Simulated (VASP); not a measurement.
# TiB2 (AlB2 type) (P6/mmm) in VASP: a series of runs

The runs below take TiB2 (AlB2 type) through density of states, with PBE.

Program: VASP 6.6.1. These are calculated values, not measurements. Logs are shortened: lines on timing, memory, paths and dates and some standing lists are left out, and cuts for length are marked.

### 1 The cell of the first run

It takes space group P6/mmm (No. 191, hexagonal). Conventional cell: a = 2.629 Å, b = 2.629 Å, c = 2.660 Å, α = 90.00°, β = 90.00°, γ = 120.00°. Within 2.7 Å of Ti (site symmetry 6/mmm) lie 12 B at 2.02 Å and 8 Ti at 2.63 to 2.66 Å. Within 2.0 Å of B (site symmetry -6m2) lie 3 B at 1.52 Å.

### 2 Density of states, PBE (volume scaled by 0.62)

The input, POSCAR:

```
TiB2
1.0
    2.6285180418      0.0000000000      0.0000000000
   -1.3142590209      2.2763633985      0.0000000000
    0.0000000000      0.0000000000      2.6600449154
Ti B
1 2
Direct
    0.0000000000      0.0000000000      0.0000000000
    0.3333333333      0.6666666667      0.5000000000
    0.6666666667      0.3333333333      0.5000000000
```

The input, INCAR.step1:

```
ALGO     = Normal         # electronic algorithm
EDIFF    = 1E-6           # SCF threshold, eV
ENCUT    = 520            # plane-wave cutoff, eV
GGA      = PE             # functional
ISIF     = 2              # what is computed and relaxed
ISMEAR   = -1             # smearing method
LASPH    = T              # aspherical terms in the spheres
LCHARG   = T              # write CHGCAR
LMAXMIX  = 4              # l up to which the mixer works
LREAL    = F              # projectors in reciprocal space
LWAVE    = F              # write WAVECAR
NBANDS   = 16             # bands
NELM     = 80             # most SCF steps
PREC     = Accurate       # precision mode
SIGMA    = 0.08           # smearing width, eV
```

The input, KPOINTS.step1:

```
k-points
0
Gamma
  11 11 9
```

The input, INCAR.step2:

```
ALGO     = Normal         # electronic algorithm
EDIFF    = 1E-6           # SCF threshold, eV
ENCUT    = 520            # plane-wave cutoff, eV
GGA      = PE             # functional
ICHARG   = 11             # starting density
ISIF     = 2              # what is computed and relaxed
ISMEAR   = -5             # smearing method
LASPH    = T              # aspherical terms in the spheres
LCHARG   = F              # write CHGCAR
LMAXMIX  = 4              # l up to which the mixer works
LORBIT   = 10             # projections on sites
LREAL    = F              # projectors in reciprocal space
LWAVE    = F              # write WAVECAR
NEDOS    = 1001           # points of the DOS
NELM     = 80             # most SCF steps
PREC     = Accurate       # precision mode
SIGMA    = 0.08           # smearing width, eV
```

The input, KPOINTS.step2:

```
k-points
0
Gamma
  17 17 14
```

Potentials or basis: VASP PAW PBE potentials, release 64 (Ti_sv, B).

Command:

```bash
$ cat potpaw_PBE.64/Ti_sv/POTCAR potpaw_PBE.64/B/POTCAR > POTCAR
$ cp INCAR.step1 INCAR
$ cp KPOINTS.step1 KPOINTS
$ mpirun -np 1 vasp_std > vasp.out
$ cp INCAR.step2 INCAR
$ cp KPOINTS.step2 KPOINTS
$ mpirun -np 1 vasp_std > vasp.out
```

OUTCAR:

```text
EDIFF = 1E-6
   ENCUT = 520
   GGA = PE
   ICHARG = 11
   ISIF = 2
   ISMEAR = -5
   LASPH = T
   LORBIT = 10
   LREAL = F
   NELM = 80
   PREC = Accurate

 ion  position               nearest neighbor table
   1  0.000  0.000  0.000-   2 2.02   3 2.02   2 2.02   3 2.02   2 2.02   2 2.02   3 2.02   3 2.02
                             3 2.02   3 2.02   2 2.02   2 2.02
   2  0.333  0.667  0.500-   3 1.52   3 1.52   3 1.52   1 2.02   1 2.02   1 2.02   1 2.02   1 2.02
                             1 2.02
   3  0.667  0.333  0.500-   2 1.52   2 1.52   2 1.52   1 2.02   1 2.02   1 2.02   1 2.02   1 2.02
                             1 2.02

  LATTYP: Found a hexagonal cell.
 ALAT       =     2.6285180418
 C/A-ratio  =     1.0119941629

  Lattice vectors:

 A1 = (   2.6285180418,   0.0000000000,   0.0000000000)
 A2 = (  -1.3142590209,   2.2763633985,   0.0000000000)
 A3 = (   0.0000000000,   0.0000000000,   2.6600449154)

Analysis of symmetry for initial positions (statically):
=====================================================================
 Subroutine PRICEL returns:
 Original cell was already a primitive cell.

 Routine SETGRP: Setting up the symmetry group for a
 hexagonal supercell.

 Subroutine GETGRP returns: Found 24 space group operations
 (whereof 24 operations were pure point group operations)
 out of a pool of 24 trial point group operations.

The static configuration has the point symmetry D_6h.

Analysis of symmetry for dynamics (positions and initial velocities):
=====================================================================
 Subroutine PRICEL returns:
 Original cell was already a primitive cell.

 Routine SETGRP: Setting up the symmetry group for a
 hexagonal supercell.

 Subroutine GETGRP returns: Found 24 space group operations
 (whereof 24 operations were pure point group operations)
 out of a pool of 24 trial point group operations.

The dynamic configuration has the point symmetry D_6h.

 Subroutine INISYM returns: Found 24 space group operations
 (whereof 24 operations are pure point group operations),
 and found     1 'primitive' translations

----------------------------------------------------------------------------------------

                                     Primitive cell

  volume of cell :      15.9163

  direct lattice vectors                    reciprocal lattice vectors
     2.628518042  0.000000000  0.000000000     0.380442509  0.219648585  0.000000000
    -1.314259021  2.276363399  0.000000000     0.000000000  0.439297171  0.000000000
     0.000000000  0.000000000  2.660044915     0.000000000  0.000000000  0.375933502

  length of vectors
     2.628518042  2.628518042  2.660044915     0.439297171  0.439297171  0.375933502
[... 103 lines left out ...]
   IMIX   =      4    mixing-type and parameters
     AMIX     =   0.40;   BMIX     =  1.00
     AMIX_MAG =   1.60;   BMIX_MAG =  1.00
  volume/ion in A,a.u.               =       5.31        35.80
  Fermi-wavevector in a.u.,A,eV,Ry     =   1.705631  3.223176 39.581771  2.909178
  Thomas-Fermi vector in A             =   2.784816
   LORBIT       =     10    0 simple, 1 ext, 2 COOP (PROOUT), +10 PAW based schemes
   GGA     = PE    functional components
   LHFCALC =     F    Hartree Fock is set to
   AEXX    =    0.0000 exact exchange contribution
   IVDW    =     0    specifies the selected vdW correction
   LEPSILON=     F    determine dielectric tensor
   LRPA    =     F    only Hartree local field effects (RPA)
 non-spin polarized calculation
 Fermi weights with tetrahedron method with Bloechl corrections
  energy-cutoff  :      520.00
  volume of cell :       15.92
 maximum number of plane-waves:       442
 NGX is ok and might be reduce to    20

 number of electron      18.0000003 magnetization

 Free energy of the ion-electron system (eV)
  ---------------------------------------------------
  ext. energy  EPLUGINS =         0.00000000
  ---------------------------------------------------
  free energy    TOTEN  =       -18.23646285 eV

  energy without entropy =      -18.23646285  energy(sigma->0) =      -18.23646285

 E-fermi :  16.0511     XC(G=0): -15.2551

 val. band max:       16.0192924074   @ k =   0.0588   0.0588   0.2857
 cond. band min:      15.5682125516   @ k =   0.1765   0.1765   0.1429
 fundamental gap:     -0.4510798557
 Fermi energy:        16.0511078498

 k-point     1 :       0.0000    0.0000    0.0000
  band No.  band energies     occupation
      1     -39.8287      2.00000
      2     -16.0864      2.00000
      3     -15.3895      2.00000
      4     -15.3895      2.00000
      5       0.4721      2.00000
      6      11.6770      2.00000
      7      11.6770      2.00000
      8      12.4762      2.00000
      9      14.8770      2.00000
     10      19.7018      0.00000
     11      19.7018      0.00000
     12      23.0265      0.00000
     13      23.0265      0.00000
[... 354 lines left out ...]
  band No.  band energies     occupation
      1     -39.6091      2.00000
      2     -16.5375      2.00000
      3     -15.8541      2.00000
      4     -15.7915      2.00000
      5       2.7488      2.00000
      6       8.9448      2.00000
      7      10.8219      2.00000
      8      12.5794      2.00000
      9      14.2573      2.00000
     10      17.8449      0.00000
     11      18.6421      0.00000
     12      21.2512      0.00000
     13      24.1512      0.00000

 [... further k-points ...]
[... 5 lines left out ...]
  --------------------------------------------------------------------------------------
  -------------------------------------------------------------------------------------
  Total       29.6897812     29.6897812     29.5562275      0.0000000      0.0000000      0.0000000
  in kB     2988.6568549   2988.6568549   2975.2129602      0.0000000      0.0000000      0.0000000
  external PRESSURE =    2984.1755567 kB  Pullay stress =       0.0000000 kB

 VOLUME and BASIS-vectors are now :
 -----------------------------------------------------------------------------
  energy-cutoff  :      520.00
  volume of cell :       15.92
      direct lattice vectors                 reciprocal lattice vectors
     2.628518042  0.000000000  0.000000000     0.380442509  0.219648585  0.000000000
    -1.314259021  2.276363399  0.000000000     0.000000000  0.439297171  0.000000000
     0.000000000  0.000000000  2.660044915     0.000000000  0.000000000  0.375933502

 POSITION                                       TOTAL-FORCE (eV/Angst)
 -----------------------------------------------------------------------------------
      0.00000      0.00000      0.00000        -0.000000      0.000000      0.000000
     -0.00000      1.51758      1.33002         0.000000     -0.000000      0.000000
      1.31426      0.75879      1.33002        -0.000000      0.000000      0.000000
 -----------------------------------------------------------------------------------
    total drift:                               -0.000000      0.000000      0.000000

  FREE ENERGIE OF THE ION-ELECTRON SYSTEM (eV)
  ---------------------------------------------------
  free  energy   TOTEN  =       -18.2364628535 eV

  energy  without entropy=      -18.2364628535  energy(sigma->0) =      -18.23646285

 total charge

# of ion       s       p       d       tot
------------------------------------------
    1        2.331   6.570   2.887  11.788
    2        0.875   1.888   0.000   2.763
    3        0.875   1.888   0.000   2.763
--------------------------------------------------
tot          4.081  10.346   2.887  17.315
```

It took 27 s on 1 thread of Intel Xeon 6975P-C (Granite Rapids), shared host; peak memory 0.17 GiB.

What came out:

| Property | Result |
| --- | --- |
| Valence electrons inside the program's atomic spheres | Ti 11.79; B 2.76 |

Caveat: the cell differs from its parent crystal (volume scaled by 0.62); tetrahedron occupations give inexact forces and stress in metals.

### 3 Density of states, PBE (volume scaled by 0.94)

The input, POSCAR:

```
TiB2
1.0
    2.9782506209      0.0000000000      0.0000000000
   -1.4891253104      2.5792406965      0.0000000000
    0.0000000000      0.0000000000      3.1414096722
Ti B
1 2
Direct
    0.0000000000      0.0000000000      0.0000000000
    0.3333333333      0.6666666667      0.5000000000
    0.6666666667      0.3333333333      0.5000000000
```

The input, INCAR.step1:

```
PREC = Accurate ; ENCUT = 520
EDIFF = 1E-6 ; ISMEAR = -1
SIGMA = 0.08 ; LREAL = False
LASPH = True ; NELM = 80
ALGO = Normal ; ISIF = 2
LWAVE = False ; LCHARG = True
LMAXMIX = 4 ; GGA = PE
NBANDS = 16
```

The input, KPOINTS.step1:

```
regular mesh
0
Gamma
  11 11 9
```

The input, INCAR.step2:

```
PREC = Accurate ; ENCUT = 520
EDIFF = 1E-6 ; ISMEAR = -5
SIGMA = 0.08 ; LREAL = False
LASPH = True ; NELM = 80
ALGO = Normal ; ISIF = 2
LWAVE = False ; LCHARG = False
LMAXMIX = 4 ; GGA = PE
LORBIT = 11 ; NBANDS = 16
NEDOS = 1001 ; ICHARG = 11
```

The input, KPOINTS.step2:

```
regular mesh
0
Gamma
  17 17 14
```

Potentials or basis: VASP PAW PBE potentials, release 64 (Ti_sv, B).

Command:

```bash
$ cat potpaw_PBE.64/Ti_sv/POTCAR potpaw_PBE.64/B/POTCAR > POTCAR
$ cp INCAR.step1 INCAR
$ cp KPOINTS.step1 KPOINTS
$ mpirun -np 1 vasp_std > vasp.out
$ cp INCAR.step2 INCAR
$ cp KPOINTS.step2 KPOINTS
$ mpirun -np 1 vasp_std > vasp.out
```

It took 36 s on 1 thread of Intel Xeon 6975P-C (Granite Rapids), shared host; peak memory 0.22 GiB.

Results (log left out):

```
Valence electrons inside the program's atomic spheres : Ti 10.54; B 2.09
```

Levels at points of the mesh, in eV from the Fermi level:
```tsv
k point	band 7	band 8	band 9	band 10	band 11	band 12
(0.00, 0.00, 0.00)	-2.89	-2.32	-2.30	2.00	2.00	3.93
(0.00, 0.00, 0.50)	-0.67	-0.67	-0.34	-0.34	0.39	0.39
```

Caveat: the cell differs from its parent crystal (volume scaled by 0.94); tetrahedron occupations give inexact forces and stress in metals.

### 4 Density of states, PBE

This run uses another cell than the first one, of 8.56 Å³/atom, 1.613 times its volume.

The input, POSCAR:

```
TiB2
1.0
    3.0322422858      0.0000000000      0.0000000000
   -1.5161211429      2.6259988499      0.0000000000
    0.0000000000      0.0000000000      3.2239730684
Ti B
1 2
Direct
    0.0000000000      0.0000000000      0.0000000000
    0.3333333333      0.6666666667      0.5000000000
    0.6666666667      0.3333333333      0.5000000000
```

The input, INCAR.step1:

```
PREC     = Accurate       # precision mode
ENCUT    = 520            # plane-wave cutoff, eV
EDIFF    = 1E-6           # SCF threshold, eV
ISMEAR   = -1             # smearing method
SIGMA    = 0.08           # smearing width, eV
LREAL    = F              # projectors in reciprocal space
LASPH    = T              # aspherical terms in the spheres
NELM     = 100            # most SCF steps
ALGO     = Normal         # electronic algorithm
ISIF     = 2              # what is computed and relaxed
LWAVE    = F              # write WAVECAR
LCHARG   = T              # write CHGCAR
LMAXMIX  = 4              # l up to which the mixer works
GGA      = PE             # functional
NBANDS   = 16             # bands
```

KPOINTS.step1 is that of step 3.

The input, INCAR.step2:

```
PREC     = Accurate       # precision mode
ENCUT    = 520            # plane-wave cutoff, eV
EDIFF    = 1E-6           # SCF threshold, eV
ISMEAR   = -5             # smearing method
SIGMA    = 0.08           # smearing width, eV
LREAL    = F              # projectors in reciprocal space
LASPH    = T              # aspherical terms in the spheres
NELM     = 100            # most SCF steps
ALGO     = Normal         # electronic algorithm
ISIF     = 2              # what is computed and relaxed
LWAVE    = F              # write WAVECAR
LCHARG   = F              # write CHGCAR
LMAXMIX  = 4              # l up to which the mixer works
GGA      = PE             # functional
LORBIT   = 11             # projections on sites
NBANDS   = 16             # bands
NEDOS    = 2001           # points of the DOS
ICHARG   = 11             # starting density
```

KPOINTS.step2 is that of step 3.

Command:

```bash
$ cat potpaw_PBE.64/Ti_sv/POTCAR potpaw_PBE.64/B/POTCAR > POTCAR
$ cp INCAR.step1 INCAR
$ cp KPOINTS.step1 KPOINTS
$ mpirun -np 1 vasp_std > vasp.out
$ cp INCAR.step2 INCAR
$ cp KPOINTS.step2 KPOINTS
$ mpirun -np 1 vasp_std > vasp.out
```

Run time: 40 s. Hardware: 1 thread of Intel Xeon 6975P-C (Granite Rapids), shared host; peak memory 0.22 GiB.

It converged, with:

* Valence electrons inside the program's atomic spheres: Ti 10.42; B 2.01

Levels at points of the mesh, in eV from the Fermi level:
```csv
k point,band 7,band 8,band 9,band 10,band 11,band 12
"(0.00, 0.00, 0.00)",-2.70,-2.38,-2.19,1.81,1.81,3.58
"(0.00, 0.00, 0.50)",-0.64,-0.64,-0.27,-0.27,0.35,0.35
```

Caveat: tetrahedron occupations give inexact forces and stress in metals.
